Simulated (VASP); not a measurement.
Wanted: the native input for a VASP 6.6.1 run.

| Quantity | Value |
| --- | --- |
| Task | single point |
| Functional | PBEsol |
| Potentials or basis | VASP PAW PBE potentials, release 64 (H, C, Ge_d) |
| Cutoff | 520 eV |
| k mesh | 2 × 1 × 1 |
| Occupations | fermi-dirac, width 0.02 eV |
| Spin | no spin polarisation |
| Dipole correction | no |
| Further INCAR settings | LREAL = Auto; ALGO = Normal; EDIFF = 1e-06; NBANDS = 129; NELMDL = -8 |

The structure of GeH16C40 lies in POSCAR:

```
GeH16C40
1.0
    5.0487420000      0.0000000000      0.0000000000
    0.0000000000     10.0974850000      0.0000000000
    0.0000000000      0.0000000000     16.1647000000
H C Ge
16 40 1
Direct
    0.4277867635      0.0000000000      0.0618631957
    0.0722132365      0.0000000000      0.0618631957
    0.9277867635      0.0000000000      0.0618631957
    0.5722132365      0.0000000000      0.0618631957
    0.4277867635      0.2499999752      0.0618631957
    0.0722132365      0.2499999752      0.0618631957
    0.9277867635      0.2499999752      0.0618631957
    0.5722132365      0.2499999752      0.0618631957
    0.4277867635      0.5000000495      0.0618631957
    0.0722132365      0.5000000495      0.0618631957
    0.9277867635      0.5000000495      0.0618631957
    0.5722132365      0.5000000495      0.0618631957
    0.4277867635      0.7500000248      0.0618631957
    0.0722132365      0.7500000248      0.0618631957
    0.9277867635      0.7500000248      0.0618631957
    0.5722132365      0.7500000248      0.0618631957
    0.2499999010      0.0000000000      0.1011278279
    0.7499999010      0.0000000000      0.1011278279
    0.2499999010      0.2499999752      0.1011278279
    0.7499999010      0.2499999752      0.1011278279
    0.2499999010      0.5000000495      0.1011278279
    0.7499999010      0.5000000495      0.1011278279
    0.2499999010      0.7500000248      0.1011278279
    0.7499999010      0.7500000248      0.1011278279
    0.2499999010      0.1250000371      0.1563407301
    0.7499999010      0.1250000371      0.1563407301
    0.2499999010      0.3750000124      0.1563407301
    0.7499999010      0.3750000124      0.1563407301
    0.2499999010      0.6249999876      0.1563407301
    0.7499999010      0.6249999876      0.1563407301
    0.2499999010      0.8749999629      0.1563407301
    0.7499999010      0.8749999629      0.1563407301
    0.0001063631      0.1249753775      0.2056258390
    0.5002543208      0.1249667615      0.2056618434
    0.0009592489      0.3751942192      0.2157664541
    0.4990789785      0.3744932525      0.2176825428
   -0.0016911143      0.6240052845      0.2038748631
    0.5001628128      0.6229431388      0.2089710295
    0.0000142610      0.8746288804      0.2161842781
    0.5023700954      0.8752522039      0.2182353523
    0.0002044074      0.0081152881      0.2689789480
    0.5014013392      0.0088137789      0.2691165936
    0.0004014862      0.2418520057      0.2688556546
    0.5005403326      0.2412715642      0.2689217864
   -0.0047411811      0.5090147695      0.2635279962
    0.4961998454      0.5061080061      0.2711985994
   -0.0004282255      0.7402728501      0.2649082878
    0.5082743384      0.7443939753      0.2737664788
    0.2502625406      0.0562547010      0.3106636684
    0.7509686571      0.0568769352      0.3109478060
    0.2502581831      0.1932065262      0.3106376240
    0.7507404815      0.1939241306      0.3110433228
    0.2385978527      0.5520490498      0.3157582881
    0.7521578643      0.5428569589      0.3149295069
    0.2502995796      0.6945714700      0.3044291574
    0.7615358440      0.6979939064      0.3183694718
   -0.0671274151      0.5518084949      0.4246518030
```

One way to write it, as run:

INCAR

```
SYSTEM = GeH16C40
  PREC = Accurate
  ENCUT = 520
  EDIFF = 1E-6
  ISMEAR = -1
  SIGMA = 0.02
  LREAL = Auto
  LASPH = .TRUE.
  NELM = 120
  ALGO = Normal
  ISIF = 2
  LWAVE = .FALSE.
  LCHARG = .TRUE.
  GGA = PS
  LELF = .TRUE.
  LVHAR = .TRUE.
  NBANDS = 129
  GGA_COMPAT = .FALSE.
  NELMDL = -8
```

KPOINTS

```
Automatic mesh
0
G
  2 1 1
  0 0 0
```

Potentials or basis: VASP PAW PBE potentials, release 64 (H, C, Ge_d).

The run is started by

```sh
$ cat potpaw_PBE.64/H/POTCAR potpaw_PBE.64/C/POTCAR potpaw_PBE.64/Ge_d/POTCAR > POTCAR
$ mpirun -np 1 vasp_std > vasp.out
```

It gave:

- Largest force: 8.973 eV/Å
- Band gap on the k mesh: 0.26 eV

Caveat: the k points lie up to 0.62 Å⁻¹ apart; there is no dipole correction, which matters where the two faces differ; the PAW data sets were made with another functional, which shifts forces and pressure a little.

Run time: 11 min on 1 thread of Oxide Virtual Turin-like Processor (shared host), peak memory 0.77 GiB.
